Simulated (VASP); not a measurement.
# GaO3 (P6_3/mmc) in VASP: single point with PBE

Aim: the single point of GaO3 with PBE.

Everything below comes from runs of VASP 6.6.1. Logs are shortened: lines on timing, memory, paths and dates and some standing lists are left out, and cuts for length are marked.

## 1. The cell of the first run

It takes space group P6_3/mmc (No. 194, hexagonal). Conventional cell: a = 3.311 Å, b = 3.311 Å, c = 8.650 Å, α = 90.00°, β = 90.00°, γ = 120.00°. Within 2.5 Å of Ga (site symmetry -6m2) lie 5 O at 1.91 to 2.06 Å. Within 2.5 Å of O (site symmetry 3m) lie 3 O at 1.92 Å and 1 Ga at 2.06 Å. O (site symmetry -6m2) has 3 Ga at 1.91 Å within 2.5 Å.

The cell was generated, and may not be a known phase.

## 2. Single point, PBE

INCAR

```
  PREC = Accurate
  ENCUT = 600
  EDIFF = 1E-6
  ISMEAR = 0
  SIGMA = 0.2
  LREAL = False
  LASPH = True
  NELM = 120
  ALGO = Normal
  ISIF = 2
  LWAVE = False
  LCHARG = False
  GGA = PE
  NBANDS = 41
  GGA_COMPAT = False
```

KPOINTS

```
regular mesh
0
Gamma
  5 5 3
```

POSCAR

```
GaO3
1.0
    3.3106598687     -0.0000000025      0.0000000000
   -1.6553299322      2.8671155508      0.0000000000
    0.0000000000      0.0000000000      8.6499565593
Ga O
2 6
Direct
    0.6666666667      0.3333333333      0.7500000000
    0.3333333333      0.6666666667      0.2500000000
    0.6666666667      0.3333333333     -0.0112728208
    0.3333333333      0.6666666667      1.0112728208
    0.3333333333      0.6666666667      0.4887271792
    0.6666666667      0.3333333333      0.5112728208
    0.0000000000      0.0000000000      0.7500000000
    0.0000000000      0.0000000000      0.2500000000
```

Potentials or basis: VASP PAW PBE potentials, release 64 (Ga_d, O).

On the command line:

```sh
cat potpaw_PBE.64/Ga_d/POTCAR potpaw_PBE.64/O/POTCAR > POTCAR
mpirun -np 1 vasp_std > vasp.out
```

OUTCAR:

```text
PREC = Accurate
   ENCUT = 600
   EDIFF = 1E-6
   ISMEAR = 0
   LREAL = False
   LASPH = True
   NELM = 120
   ISIF = 2
   GGA = PE

 ion  position               nearest neighbor table
   1  0.667  0.333  0.750-   7 1.91   7 1.91   7 1.91   3 2.06   6 2.06
   2  0.333  0.667  0.250-   8 1.91   8 1.91   8 1.91   4 2.06   5 2.06
   3  0.667  0.333  0.989-   4 1.92   4 1.92   4 1.92   1 2.06
   4  0.333  0.667  0.011-   3 1.92   3 1.92   3 1.92   2 2.06
   5  0.333  0.667  0.489-   6 1.92   6 1.92   6 1.92   2 2.06
   6  0.667  0.333  0.511-   5 1.92   5 1.92   5 1.92   1 2.06
   7  0.000  0.000  0.750-   1 1.91   1 1.91   1 1.91
   8  0.000  0.000  0.250-   2 1.91   2 1.91   2 1.91

  LATTYP: Found a hexagonal cell.
 ALAT       =     3.3106598687
 C/A-ratio  =     2.6127590578

  Lattice vectors:

 A1 = (   3.3106598687,  -0.0000000025,   0.0000000000)
 A2 = (  -1.6553299322,   2.8671155508,   0.0000000000)
 A3 = (   0.0000000000,   0.0000000000,   8.6499565593)

Analysis of symmetry for initial positions (statically):
=====================================================================
 Subroutine PRICEL returns:
 Original cell was already a primitive cell.

 Routine SETGRP: Setting up the symmetry group for a
 hexagonal supercell.

 Subroutine GETGRP returns: Found 24 space group operations
 (whereof 12 operations were pure point group operations)
 out of a pool of 24 trial point group operations.

The static configuration has the point symmetry D_3d.
 The point group associated with its full space group is D_6h.

Analysis of symmetry for dynamics (positions and initial velocities):
=====================================================================
 Subroutine PRICEL returns:
 Original cell was already a primitive cell.

 Routine SETGRP: Setting up the symmetry group for a
 hexagonal supercell.

 Subroutine GETGRP returns: Found 24 space group operations
 (whereof 12 operations were pure point group operations)
 out of a pool of 24 trial point group operations.

The dynamic configuration has the point symmetry D_3d.
 The point group associated with its full space group is D_6h.

 Subroutine INISYM returns: Found 24 space group operations
 (whereof 12 operations are pure point group operations),
 and found     1 'primitive' translations

----------------------------------------------------------------------------------------

                                     Primitive cell

  volume of cell :      82.1058

  direct lattice vectors                    reciprocal lattice vectors
     3.310659869 -0.000000003  0.000000000     0.302054587  0.174391297  0.000000000
    -1.655329932  2.867115551  0.000000000     0.000000000  0.348782594  0.000000000
     0.000000000  0.000000000  8.649956559     0.000000000  0.000000000  0.115607517

  length of vectors
     3.310659869  3.310659869  8.649956559     0.348782594  0.348782594  0.115607517

  position of ions in fractional coordinates (direct lattice)
     0.666666667  0.333333333  0.750000000
     0.333333333  0.666666667  0.250000000
     0.666666667  0.333333333  0.988727179
     0.333333333  0.666666667  0.011272821
     0.333333333  0.666666667  0.488727179
     0.666666667  0.333333333  0.511272821
     0.000000000  0.000000000  0.750000000
     0.000000000  0.000000000  0.250000000

  ion indices of the primitive-cell ions
   primitive index   ion index
                 1           1
                 2           2
                 3           3
                 4           4
                 5           5
                 6           6
                 7           7
                 8           8

----------------------------------------------------------------------------------------

 KPOINTS: regular mesh

Automatic generation of k-mesh.
 Grid dimensions read from file:
 generate k-points for:    5    5    3

 Generating k-lattice:

  Cartesian coordinates                     Fractional coordinates (reciprocal lattice)
     0.060410917  0.034878259  0.000000000     0.200000000  0.000000000  0.000000000
     0.000000000  0.069756519  0.000000000     0.000000000  0.200000000  0.000000000
     0.000000000  0.000000000  0.038535839     0.000000000  0.000000000  0.333333333

  Length of vectors
     0.069756519  0.069756519  0.038535839

  Shift w.r.t. Gamma in fractional coordinates (k-lattice)
     0.000000000  0.000000000  0.000000000

 Subroutine IBZKPT returns following result:
 ===========================================

 Found     10 irreducible k-points:

 Following reciprocal coordinates:
            Coordinates               Weight
  0.000000  0.000000  0.000000      1.000000
  0.200000  0.000000  0.000000      6.000000
  0.400000  0.000000  0.000000      6.000000
  0.200000  0.200000  0.000000      6.000000
  0.400000  0.200000  0.000000      6.000000
  0.000000  0.000000  0.333333      2.000000
  0.200000  0.000000  0.333333     12.000000
  0.400000  0.000000  0.333333     12.000000
  0.200000  0.200000  0.333333     12.000000
  0.400000  0.200000  0.333333     12.000000
   k-points           NKPTS =     10   k-points in BZ     NKDIM =     10   number of bands    NBANDS=     41
   number of dos      NEDOS =    301   number of ions     NIONS =      8
   total plane-waves  NPLWV =  54880
   dimension x,y,z NGX =    28 NGY =   28 NGZ =   70
   dimension x,y,z NGXF=    56 NGYF=   56 NGZF=  140
   ions per type =               2   6
   NGX,Y,Z   is equivalent  to a cutoff of  14.06, 14.06, 13.45 a.u.
   NGXF,Y,Z  is equivalent  to a cutoff of  28.12, 28.12, 26.91 a.u.
 SYSTEM =  unknown system
   PREC   = accura    normal or accurate (medium, high low for compatibility)
   ISTART =      0    job   : 0-new  1-cont  2-samecut
   ICHARG =      2    charge: 1-file 2-atom 10-const
   ISPIN  =      1    spin polarized calculation?
   LNONCOLLINEAR =      F non collinear calculations
   LSORBIT =      F    spin-orbit coupling
   LASPH  =      T    aspherical Exc in radial PAW
   ENCUT  =  600.0 eV  44.10 Ry    6.64 a.u.   6.61  6.61 17.28*2*pi/ulx,y,z
   NELM   =    120;   NELMIN=  2; NELMDL= -5     # of ELM steps
   EDIFF  = 0.1E-05   stopping-criterion for ELM
   LREAL  =      F    real-space projection
   EDIFFG = 0.1E-04   stopping-criterion for IOM
   NSW    =      0    number of steps for IOM
   IBRION =     -1    ionic relax: 0-MD 1-quasi-New 2-CG
   NFREE  =      0    steps in history (QN), initial steepest desc. (CG)
   ISIF   =      2    stress and relaxation
   ISYM   =      2    0-nonsym 1-usesym 2-fastsym
   POTIM  = 0.5000    time-step for ionic-motion
   TEBEG  =    0.0;   TEEND  =   0.0 temperature during run
   PSTRESS=    0.0 pullay stress
   NELECT =      62.0000    total number of electrons
   NUPDOWN=      -1.0000    fix difference up-down
   EMIN   =  10.00;   EMAX   =-10.00  energy-range for DOS
   EFERMI =   0.00;   METHOD = LEGACY
   ISMEAR =     0;   SIGMA  =   0.20  broadening in eV -4-tet -1-fermi 0-gaus
   EFERMI_NEDOS =   21; number of points for ismear=-14 and -15
   IALGO  =     38    algorithm
   IMIX   =      4    mixing-type and parameters
     AMIX     =   0.40;   BMIX     =  1.00
     AMIX_MAG =   1.60;   BMIX_MAG =  1.00
  volume/ion in A,a.u.               =      10.26        69.26
  Fermi-wavevector in a.u.,A,eV,Ry     =   1.490782  2.817170 30.238013  2.222431
  Thomas-Fermi vector in A             =   2.603520
   LORBIT       =      0    0 simple, 1 ext, 2 COOP (PROOUT), +10 PAW based schemes
   GGA     = PE    functional components
   LHFCALC =     F    Hartree Fock is set to
   AEXX    =    0.0000 exact exchange contribution
   IVDW    =     0    specifies the selected vdW correction
   LEPSILON=     F    determine dielectric tensor
   LRPA    =     F    only Hartree local field effects (RPA)
 non-spin polarized calculation
 Gauss-broadening in eV      SIGMA  =   0.20
  energy-cutoff  :      600.00
  volume of cell :       82.11
 maximum number of plane-waves:      2807
 NGX is ok and might be reduce to    28
   NGX = 13   NGY = 13   NGZ = 35

 number of electron      61.9999993 magnetization

 Free energy of the ion-electron system (eV)
  ---------------------------------------------------
  ext. energy  EPLUGINS =         0.00000000
  ---------------------------------------------------
  free energy    TOTEN  =       -38.57292636 eV

  energy without entropy =      -38.48066455  energy(sigma->0) =      -38.52679546

 E-fermi :   3.7545     XC(G=0): -11.2551

 val. band max:        3.7543600841   @ k =   0.2000   0.2000   0.3333
 cond. band min:       3.7745846927   @ k =   0.0000   0.0000   0.3333
 fundamental gap:      0.0202246085
 Fermi energy:         3.7545353771

 k-point     1 :       0.0000    0.0000    0.0000
  band No.  band energies     occupation
      1     -17.1244      2.00000
      2     -16.8013      2.00000
      3     -15.3940      2.00000
      4     -15.0701      2.00000
      5     -11.7273      2.00000
      6     -11.1550      2.00000
[... 33 lines left out ...]
     40      13.7234      0.00000
     41      13.7234      0.00000

 k-point     2 :       0.2000    0.0000    0.0000
  band No.  band energies     occupation
      1     -16.7397      2.00000
      2     -16.4370      2.00000
      3     -15.2171      2.00000
      4     -14.9540      2.00000
      5     -12.2286      2.00000
      6     -11.8348      2.00000
[... 33 lines left out ...]
     40      14.0904      0.00000
     41      14.7994      0.00000

 k-point     3 :       0.4000    0.0000    0.0000
  band No.  band energies     occupation
      1     -15.7566      2.00000
      2     -15.5262      2.00000
      3     -14.9318      2.00000
      4     -14.8460      2.00000
      5     -13.3873      2.00000
      6     -13.2005      2.00000
[... 33 lines left out ...]
     40      14.7126      0.00000
     41      15.7624      0.00000

 k-point     4 :       0.2000    0.2000    0.0000
  band No.  band energies     occupation
      1     -16.0345      2.00000
      2     -15.7678      2.00000
      3     -14.9846      2.00000
      4     -14.8207      2.00000
      5     -13.1139      2.00000
      6     -12.8650      2.00000
[... 33 lines left out ...]
     40      14.7937      0.00000
     41      14.8801      0.00000

 k-point     5 :       0.4000    0.2000    0.0000
  band No.  band energies     occupation
      1     -15.1003      2.00000
      2     -14.9437      2.00000
      3     -14.8894      2.00000
      4     -14.8344      2.00000
      5     -14.0299      2.00000
      6     -13.8867      2.00000
[... 33 lines left out ...]
     40      14.2746      0.00000
     41      14.3129      0.00000

 k-point     6 :       0.0000    0.0000    0.3333
  band No.  band energies     occupation
      1     -17.0553      2.00000
      2     -16.8962      2.00000
      3     -15.2976      2.00000
      4     -15.1381      2.00000
      5     -11.6088      2.00000
      6     -11.3295      2.00000
[... 33 lines left out ...]
     40      13.5501      0.00000
     41      13.5502      0.00000

 k-point     7 :       0.2000    0.0000    0.3333
  band No.  band energies     occupation
      1     -16.6749      2.00000
      2     -16.5259      2.00000
      3     -15.1373      2.00000
      4     -15.0081      2.00000
      5     -12.1386      2.00000
      6     -11.9427      2.00000
[... 33 lines left out ...]
     40      14.2367      0.00000
     41      14.5867      0.00000

 k-point     8 :       0.4000    0.0000    0.3333
  band No.  band energies     occupation
      1     -15.7072      2.00000
      2     -15.5939      2.00000
      3     -14.9009      2.00000
      4     -14.8600      2.00000
      5     -13.3401      2.00000
      6     -13.2466      2.00000
[... 33 lines left out ...]
     40      14.3335      0.00000
     41      15.9427      0.00000

 k-point     9 :       0.2000    0.2000    0.3333
  band No.  band energies     occupation
      1     -15.9779      2.00000
      2     -15.8470      2.00000
      3     -14.9314      2.00000
      4     -14.8520      2.00000
      5     -13.0522      2.00000
      6     -12.9277      2.00000
[... 33 lines left out ...]
     40      14.4144      0.00000
     41      15.0599      0.00000

 k-point    10 :       0.4000    0.2000    0.3333
  band No.  band energies     occupation
      1     -15.0676      2.00000
      2     -14.9930      2.00000
      3     -14.8693      2.00000
      4     -14.8450      2.00000
      5     -13.9905      2.00000
      6     -13.9193      2.00000
[... 33 lines left out ...]
     40      14.1592      0.00000
     41      14.5060      0.00000

------------------------ aborting loop because EDIFF is reached ----------------------------------------

  FORCE on cell =-STRESS in cart. coord.  units (eV):
  Direction    XX          YY          ZZ          XY          YZ          ZX
  --------------------------------------------------------------------------------------
  -------------------------------------------------------------------------------------
  Total        0.0853306      0.0853306      0.2186374     -0.0000000      0.0000000      0.0000000
  in kB        1.6651050      1.6651050      4.2663980     -0.0000000      0.0000000      0.0000000
  external PRESSURE =       2.5322027 kB  Pullay stress =       0.0000000 kB

 VOLUME and BASIS-vectors are now :
 -----------------------------------------------------------------------------
  energy-cutoff  :      600.00
  volume of cell :       82.11
      direct lattice vectors                 reciprocal lattice vectors
     3.310659869 -0.000000003  0.000000000     0.302054587  0.174391297  0.000000000
    -1.655329932  2.867115551  0.000000000     0.000000000  0.348782594  0.000000000
     0.000000000  0.000000000  8.649956559     0.000000000  0.000000000  0.115607517

 POSITION                                       TOTAL-FORCE (eV/Angst)
 -----------------------------------------------------------------------------------
      1.65533      0.95571      6.48747        -0.000000      0.000000      0.000000
      0.00000      1.91141      2.16249         0.000000     -0.000000      0.000000
      1.65533      0.95571      8.55245        -0.000000      0.000000      0.033455
      0.00000      1.91141      0.09751        -0.000000      0.000000     -0.033455
      0.00000      1.91141      4.22747        -0.000000      0.000000      0.033455
      1.65533      0.95571      4.42249        -0.000000     -0.000000     -0.033455
      0.00000      0.00000      6.48747        -0.000000      0.000000      0.000000
      0.00000      0.00000      2.16249         0.000000     -0.000000      0.000000
 -----------------------------------------------------------------------------------
    total drift:                               -0.000000      0.000000     -0.000000

  FREE ENERGIE OF THE ION-ELECTRON SYSTEM (eV)
  ---------------------------------------------------
  free  energy   TOTEN  =       -38.5729263607 eV

  energy  without entropy=      -38.4806645523  energy(sigma->0) =      -38.52679546
```

Run time: 47 s. Hardware: 1 thread of Intel Xeon 8481C, shared host; peak memory 0.23 GiB.

What came out:

| Quantity | Value |
| --- | --- |
| Free energy | -38.5729 eV |
| Pressure | 0.3 GPa |
| Largest force | 0.033 eV/Å |
| Band gap on the k mesh | zero (bands 31 and 32 overlap by 0.71 eV) |

Forces in eV/Å, atoms in the order of the input:
```
Ga   0.000  0.000  0.000
Ga   0.000  0.000  0.000
O    0.000  0.000  0.033
O    0.000  0.000 -0.033
O    0.000  0.000  0.033
O    0.000  0.000 -0.033
O    0.000  0.000  0.000
O    0.000  0.000  0.000
```

Stress tensor (GPa, compression positive):
```
0.17 0.00 0.00
0.00 0.17 0.00
0.00 0.00 0.43
```

Levels at points of the mesh, in eV from the Fermi level:
| k point | band 29 | band 30 | band 31 | band 32 | band 33 | band 34 |
| --- | --- | --- | --- | --- | --- | --- |
| (0.00, 0.00, 0.00) | -1.36 | -1.33 | -0.01 | -0.01 | 0.10 | 0.10 |

Caveat: the k points lie up to 0.44 Å⁻¹ apart, too coarse for converged energies and pressures of a metal.

The gap in the log of VASP goes by the Fermi energy; the results here count the filled bands.